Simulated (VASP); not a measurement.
# MnBr2 (P-3m1) in VASP: single point with LDA+U

Aim: the single point of MnBr2 with LDA+U.

Everything below comes from runs of VASP 6.6.1. Logs are shortened: lines on timing, memory, paths and dates and some standing lists are left out, and cuts for length are marked.

### Step 1. The cell of the first run

Symmetry: P-3m1, No. 164, trigonal system. The conventional cell has a = 3.826 Å, b = 3.826 Å, c = 6.171 Å, α = 90.00°, β = 90.00°, γ = 120.00°. Within 3.5 Å of Mn (site symmetry -3m) lie 6 Br at 2.67 Å. Br (site symmetry 3m) has 3 Mn at 2.67 Å within 3.5 Å.

### Step 2. Single point, LDA+U, collinear spin, antiferromagnetic start

INCAR reads:

```
  PREC = Accurate
  ENCUT = 520
  EDIFF = 1E-7
  ISMEAR = 0
  SIGMA = 0.05
  LREAL = F
  LASPH = T
  NELM = 150
  ALGO = Normal
  ISIF = 2
  LWAVE = F
  LCHARG = F
  ISPIN = 2
  MAGMOM = 5 -5 0 0 0 0
  LORBIT = 11
  LMAXMIX = 4
  LDAU = T
  LDAUTYPE = 2
  LDAUL = 2 -1
  LDAUU = 4.9 0
  LDAUJ = 0 0
  LDAUPRINT = 1
  NBANDS = 40
```

KPOINTS reads:

```
Automatic mesh
0
Gamma
  4 4 4
```

POSCAR reads:

```
MnBr2
1.0
    3.8258920574      0.0000000000      0.0000000000
   -1.9129460287      3.3133197139      6.1709537350
    0.0000000000      0.0000000000     12.3419074700
Mn Br
2 4
Direct
    1.0000000000      1.0000000000      0.0000000000
    1.0000000000      1.0000000000      0.5000000000
    0.3333333333      0.6666666667      0.7883799215
    0.6666666667      0.3333333333      0.2116200785
    0.3333333333      0.6666666667      0.2883799215
    0.6666666667      0.3333333333      0.7116200785
```

Potentials or basis: VASP PAW LDA potentials, release 64 (Mn_pv, Br).

The run is started by

```
> cat potpaw_LDA.64/Mn_pv/POTCAR potpaw_LDA.64/Br/POTCAR > POTCAR
> mpirun -np 1 vasp_std > vasp.out
```

OUTCAR:

```text
PREC = Accurate
   ENCUT = 520
   EDIFF = 1E-7
   ISMEAR = 0
   LREAL = F
   LASPH = T
   NELM = 150
   ISIF = 2
   ISPIN = 2
   LORBIT = 11

 ion  position               nearest neighbor table
   1  0.000  0.000  0.000-   5 2.67   6 2.67   6 2.67   5 2.67   4 2.67   3 2.67
   2  0.000  0.000  0.500-   3 2.67   4 2.67   4 2.67   3 2.67   6 2.67   5 2.67
   3  0.333  0.667  0.788-   2 2.67   2 2.67   1 2.67
   4  0.667  0.333  0.212-   2 2.67   2 2.67   1 2.67
   5  0.333  0.667  0.288-   1 2.67   1 2.67   2 2.67
   6  0.667  0.333  0.712-   1 2.67   1 2.67   2 2.67

  LATTYP: Found a body centered orthorhombic cell.
 ALAT       =     3.8258920574
 B/A-ratio  =     1.7320508076
 C/A-ratio  =     3.2258901414

  Lattice vectors:

 A1 = (   1.9129460287,   3.3133197139,  -6.1709537350)
 A2 = (  -1.9129460287,  -3.3133197139,  -6.1709537350)
 A3 = (  -1.9129460287,   3.3133197139,   6.1709537350)

Analysis of symmetry for initial positions (statically):
=====================================================================
 Subroutine PRICEL returns following result:

  LATTYP: Found a hexagonal cell.
 ALAT       =     3.8258920574
 C/A-ratio  =     1.6129450707
[... 12 lines left out ...]
 Subroutine GETGRP returns: Found  4 space group operations
 (whereof  4 operations were pure point group operations)
 out of a pool of  8 trial point group operations.

The static configuration has the point symmetry C_2h.

Analysis of symmetry for dynamics (positions and initial velocities):
=====================================================================
 Subroutine PRICEL returns following result:

  LATTYP: Found a hexagonal cell.
 ALAT       =     3.8258920574
 C/A-ratio  =     1.6129450707
[... 12 lines left out ...]
 Subroutine GETGRP returns: Found  4 space group operations
 (whereof  4 operations were pure point group operations)
 out of a pool of  8 trial point group operations.

The dynamic configuration has the point symmetry C_2h.

Analysis of structural, dynamic, and magnetic symmetry:
=====================================================================
 Subroutine PRICEL returns following result:

  LATTYP: Found a hexagonal cell.
 ALAT       =     3.8258920574
 C/A-ratio  =     1.6129450707
[... 12 lines left out ...]
 Subroutine GETGRP returns: Found  4 space group operations
 (whereof  4 operations were pure point group operations)
 out of a pool of  8 trial point group operations.

The overall configuration has the point symmetry C_2h.

 Subroutine INISYM returns: Found  4 space group operations
 (whereof  4 operations are pure point group operations),
 and found     2 'primitive' translations

----------------------------------------------------------------------------------------

                                     Primitive cell

  volume of cell :      78.2255

  direct lattice vectors                    reciprocal lattice vectors
    -1.912946029 -3.313319714  0.000000000     0.000000000 -0.301812106  0.000000000
     3.825892057  0.000000000  0.000000000     0.261376951 -0.150906053  0.000000000
     0.000000000  0.000000000  6.170953735     0.000000000  0.000000000  0.162049505

  length of vectors
     3.825892057  3.825892057  6.170953735     0.301812106  0.301812106  0.162049505

  position of ions in fractional coordinates (direct lattice)
     0.000000000  0.000000000  0.000000000
     0.333333333  0.666666667  0.243426510
     0.666666667  0.333333333  0.756573490

  ion indices of the primitive-cell ions
   primitive index   ion index
                 1           1
[... 144 lines left out ...]
  o =  0.9352  v = -0.7928  0.0000  0.0000 -0.6095  0.0000  0.0000  0.0000  0.0000  0.0000  0.0000      0.0000  0.0000  0.0000  0.0000  0.0000  0.0000  0.0000  0.0000  0.0000  0.0000
  o =  0.9354  v =  0.0000  0.5914  0.0933 -0.0000  0.8010  0.0000  0.0000  0.0000  0.0000  0.0000      0.0000  0.0000  0.0000  0.0000  0.0000  0.0000  0.0000  0.0000  0.0000  0.0000
  o =  0.9363  v =  0.0000 -0.0446  0.9955  0.0000 -0.0830  0.0000  0.0000  0.0000  0.0000  0.0000      0.0000  0.0000  0.0000  0.0000  0.0000  0.0000  0.0000  0.0000  0.0000  0.0000
  o =  0.9621  v = -0.6095  0.0000 -0.0000  0.7928 -0.0000  0.0000  0.0000  0.0000  0.0000  0.0000      0.0000  0.0000  0.0000  0.0000  0.0000  0.0000  0.0000  0.0000  0.0000  0.0000
  o =  0.9623  v =  0.0000 -0.8051  0.0134  0.0000  0.5929  0.0000  0.0000  0.0000  0.0000  0.0000      0.0000  0.0000  0.0000  0.0000  0.0000  0.0000  0.0000  0.0000  0.0000  0.0000

atom =   2  type =  1  l = 2

 onsite density matrix

spin component  1

  0.0355  0.0000 -0.0000 -0.0302 -0.0000
  0.0000  0.0530  0.0004  0.0000 -0.0299
 -0.0000  0.0004  0.0132  0.0000  0.0001
 -0.0302  0.0000  0.0000  0.0548  0.0000
 -0.0000 -0.0299  0.0001  0.0000  0.0352

spin component  2

  0.9452 -0.0000  0.0000 -0.0130 -0.0000
 -0.0000  0.9529 -0.0003 -0.0000 -0.0129
  0.0000 -0.0003  0.9363  0.0000  0.0001
 -0.0130 -0.0000  0.0000  0.9521 -0.0000
 -0.0000 -0.0129  0.0001 -0.0000  0.9449

 occupancies and eigenvectors

  o =  0.0127  v =  0.0000 -0.4954  0.5657  0.0000 -0.6592  0.0000  0.0000  0.0000  0.0000  0.0000      0.0000  0.0000  0.0000  0.0000  0.0000  0.0000  0.0000  0.0000  0.0000  0.0000
  o =  0.0134  v =  0.0000 -0.3352 -0.8246  0.0000 -0.4557  0.0000  0.0000  0.0000  0.0000  0.0000      0.0000  0.0000  0.0000  0.0000  0.0000  0.0000  0.0000  0.0000  0.0000  0.0000
  o =  0.0134  v = -0.8077 -0.0000 -0.0000 -0.5896 -0.0000  0.0000  0.0000  0.0000  0.0000  0.0000      0.0000  0.0000  0.0000  0.0000  0.0000  0.0000  0.0000  0.0000  0.0000  0.0000
  o =  0.0753  v =  0.0000  0.8014  0.0048 -0.0000 -0.5981  0.0000  0.0000  0.0000  0.0000  0.0000      0.0000  0.0000  0.0000  0.0000  0.0000  0.0000  0.0000  0.0000  0.0000  0.0000
  o =  0.0769  v = -0.5896  0.0000  0.0000  0.8077 -0.0000  0.0000  0.0000  0.0000  0.0000  0.0000      0.0000  0.0000  0.0000  0.0000  0.0000  0.0000  0.0000  0.0000  0.0000  0.0000
  o =  0.9352  v =  0.0000  0.0000  0.0000  0.0000  0.0000  0.7928 -0.0000 -0.0000  0.6095 -0.0000      0.0000  0.0000  0.0000  0.0000  0.0000  0.0000  0.0000  0.0000  0.0000  0.0000
  o =  0.9354  v =  0.0000  0.0000  0.0000  0.0000  0.0000 -0.0000 -0.5914 -0.0933 -0.0000 -0.8010      0.0000  0.0000  0.0000  0.0000  0.0000  0.0000  0.0000  0.0000  0.0000  0.0000
  o =  0.9363  v =  0.0000  0.0000  0.0000  0.0000  0.0000  0.0000  0.0446 -0.9955  0.0000  0.0830      0.0000  0.0000  0.0000  0.0000  0.0000  0.0000  0.0000  0.0000  0.0000  0.0000
  o =  0.9621  v =  0.0000  0.0000  0.0000  0.0000  0.0000 -0.6095 -0.0000  0.0000  0.7928  0.0000      0.0000  0.0000  0.0000  0.0000  0.0000  0.0000  0.0000  0.0000  0.0000  0.0000
  o =  0.9623  v =  0.0000  0.0000  0.0000  0.0000  0.0000  0.0000 -0.8051  0.0134 -0.0000  0.5929      0.0000  0.0000  0.0000  0.0000  0.0000  0.0000  0.0000  0.0000  0.0000  0.0000

 number of electron      54.0000027 magnetization       0.0000000

 Free energy of the ion-electron system (eV)
  ---------------------------------------------------
  ext. energy  EPLUGINS =         0.00000000
  ---------------------------------------------------
  free energy    TOTEN  =       -29.02978242 eV

  energy without entropy =      -29.02978242  energy(sigma->0) =      -29.02978242

 E-fermi :   1.7241     XC(G=0):  -9.3419

 val. band max:        1.5017650979   @ k =   0.0000   0.0000   0.5000
 cond. band min:       4.9688140920   @ k =   0.0000   0.0000   0.0000
 fundamental gap:      3.4670489941
 Fermi energy:         1.7241241119

 spin component 1

 k-point     1 :       0.0000    0.0000    0.0000
  band No.  band energies     occupation
      1     -47.4446      1.00000
      2     -47.4436      1.00000
      3     -47.4410      1.00000
      4     -42.9372      1.00000
      5     -42.9354      1.00000
      6     -42.9348      1.00000
[... 997 lines left out ...]
     38       9.8294      0.00000
     39      10.0717      0.00000
 Fermi energy:         1.7241241119

 spin component 2

 k-point     1 :       0.0000    0.0000    0.0000
  band No.  band energies     occupation
      1     -47.4446      1.00000
      2     -47.4436      1.00000
      3     -47.4410      1.00000
      4     -42.9372      1.00000
      5     -42.9354      1.00000
      6     -42.9348      1.00000
[... 997 lines left out ...]
     38       9.8294      0.00000
     39      10.0717      0.00000
 [bands above 39 left out]

------------------------ aborting loop because EDIFF is reached ----------------------------------------

  FORCE on cell =-STRESS in cart. coord.  units (eV):
  Direction    XX          YY          ZZ          XY          YZ          ZX
  --------------------------------------------------------------------------------------
  -------------------------------------------------------------------------------------
  Total       -0.8177542     -0.9216975     -0.6358001      0.0000000      0.0572980      0.0000000
  in kB       -8.3744253     -9.4388837     -6.5110772      0.0000000      0.5867756      0.0000000
  external PRESSURE =      -8.1081287 kB  Pullay stress =       0.0000000 kB

 VOLUME and BASIS-vectors are now :
 -----------------------------------------------------------------------------
  energy-cutoff  :      520.00
  volume of cell :      156.45
      direct lattice vectors                 reciprocal lattice vectors
     3.825892057  0.000000000  0.000000000     0.261376951  0.150906053  0.000000000
    -1.912946029  3.313319714  6.170953735     0.000000000  0.301812106  0.000000000
     0.000000000  0.000000000 12.341907470     0.000000000 -0.150906053  0.081024753

 POSITION                                       TOTAL-FORCE (eV/Angst)
 -----------------------------------------------------------------------------------
      0.00000      0.00000      0.00000         0.000000      0.000000      0.000000
      0.00000      0.00000      6.17095         0.000000      0.000000      0.000000
     -0.00000      2.20888     13.84408        -0.000000      0.008558     -0.045421
      1.91295      1.10444      4.66878         0.000000     -0.008558      0.045421
     -0.00000      2.20888      7.67313        -0.000000      0.008558     -0.045421
      1.91295      1.10444     10.83973         0.000000     -0.008558      0.045421
 -----------------------------------------------------------------------------------
    total drift:                                0.000000      0.000000      0.000000

  FREE ENERGIE OF THE ION-ELECTRON SYSTEM (eV)
  ---------------------------------------------------
  free  energy   TOTEN  =       -29.0297824191 eV

  energy  without entropy=      -29.0297824191  energy(sigma->0) =      -29.02978242

 total charge

# of ion       s       p       d       tot
------------------------------------------
    1        0.219   6.165   4.906  11.290
    2        0.219   6.165   4.906  11.290
    3        1.613   3.253   0.018   4.883
    4        1.613   3.253   0.018   4.883
    5        1.613   3.253   0.018   4.883
    6        1.613   3.253   0.018   4.883
--------------------------------------------------
tot          6.888  25.341   9.882  42.111

 magnetization (x)

# of ion       s       p       d       tot
------------------------------------------
    1        0.025   0.021   4.529   4.575
    2       -0.025  -0.021  -4.529  -4.575
    3       -0.002  -0.015  -0.002  -0.018
    4       -0.002  -0.015  -0.002  -0.018
    5        0.002   0.015   0.002   0.018
    6        0.002   0.015   0.002   0.018
--------------------------------------------------
tot          0.000   0.000   0.000   0.000
```

Run time: 12 min. Hardware: 1 thread of AMD EPYC 7R13, shared host; peak memory 0.41 GiB.

What came out:

```yaml
Free_energy: -29.0298 eV
Pressure: -0.8 GPa
Largest_force: 0.046 eV/Å
Band_gap_on_the_k_mesh: 3.47 eV
Net_moment: 0.00 μB per cell
Site_moments: Mn +4.58, -4.58; Br -0.02, +0.02 (each value once) μB
Valence_electrons_inside_the_program's_atomic_spheres: Mn 11.29; Br 4.88
```

Forces in eV/Å, atoms in the order of the input:
```
Mn   0.000  0.000  0.000
Mn   0.000  0.000  0.000
Br   0.000  0.009 -0.045
Br   0.000 -0.009  0.045
Br   0.000  0.009 -0.045
Br   0.000 -0.009  0.045
```

Stress tensor (GPa, compression positive):
```
-0.84  0.00  0.00
 0.00 -0.94  0.06
 0.00  0.06 -0.65
```

Levels at points of the mesh, in eV from the valence-band top:
Spin up:
```csv
k point,band 23,band 24,band 25,band 26,band 27,band 28,band 29,band 30,band 31,band 32
"(0.00, 0.00, 0.00)",-0.68,-0.68,-0.46,-0.26,-0.18,3.47,3.58,4.33,4.35,4.73
"(0.50, 0.00, 0.00)",-1.54,-1.49,-1.39,-0.49,-0.18,3.57,3.92,4.50,4.80,4.95
"(0.00, 0.50, 0.00)",-1.26,-0.79,-0.79,-0.15,-0.07,3.49,3.97,4.32,4.84,4.86
"(0.00, 0.00, 0.50)",-1.24,-1.22,-1.09,-0.23,0.00,3.51,4.33,4.34,4.74,4.85
"(0.00, 0.50, 0.50)",-1.12,-1.11,-0.97,-0.76,-0.15,3.58,4.32,4.38,4.50,4.72
"(0.50, 0.00, 0.50)",-1.90,-1.74,-1.30,-0.79,-0.21,4.03,4.11,4.46,4.79,5.01
```
Spin down:
| k point | band 23 | band 24 | band 25 | band 26 | band 27 | band 28 | band 29 | band 30 | band 31 | band 32 |
| --- | --- | --- | --- | --- | --- | --- | --- | --- | --- | --- |
| (0.00, 0.00, 0.00) | -0.68 | -0.68 | -0.46 | -0.26 | -0.18 | 3.47 | 3.58 | 4.33 | 4.35 | 4.73 |
| (0.50, 0.00, 0.00) | -1.54 | -1.49 | -1.39 | -0.49 | -0.18 | 3.57 | 3.92 | 4.50 | 4.80 | 4.95 |
| (0.00, 0.50, 0.00) | -1.26 | -0.79 | -0.79 | -0.15 | -0.07 | 3.49 | 3.97 | 4.32 | 4.84 | 4.86 |
| (0.00, 0.00, 0.50) | -1.24 | -1.22 | -1.09 | -0.23 | 0.00 | 3.51 | 4.33 | 4.34 | 4.74 | 4.85 |
| (0.00, 0.50, 0.50) | -1.12 | -1.11 | -0.97 | -0.76 | -0.15 | 3.58 | 4.32 | 4.38 | 4.50 | 4.72 |
| (0.50, 0.00, 0.50) | -1.90 | -1.74 | -1.30 | -0.79 | -0.21 | 4.03 | 4.11 | 4.46 | 4.79 | 5.01 |

Eigenvalues of the final occupation matrices:
```tsv
site	spin	trace	eigenvalues
site 1 d	1	4.73	0.94 0.94 0.94 0.96 0.96
site 1 d	2	0.19	0.01 0.01 0.01 0.08 0.08
site 2 d	1	0.19	0.01 0.01 0.01 0.08 0.08
site 2 d	2	4.73	0.94 0.94 0.94 0.96 0.96
```

Caveat: the k points lie up to 0.43 Å⁻¹ apart. A k mesh can miss the band edges.
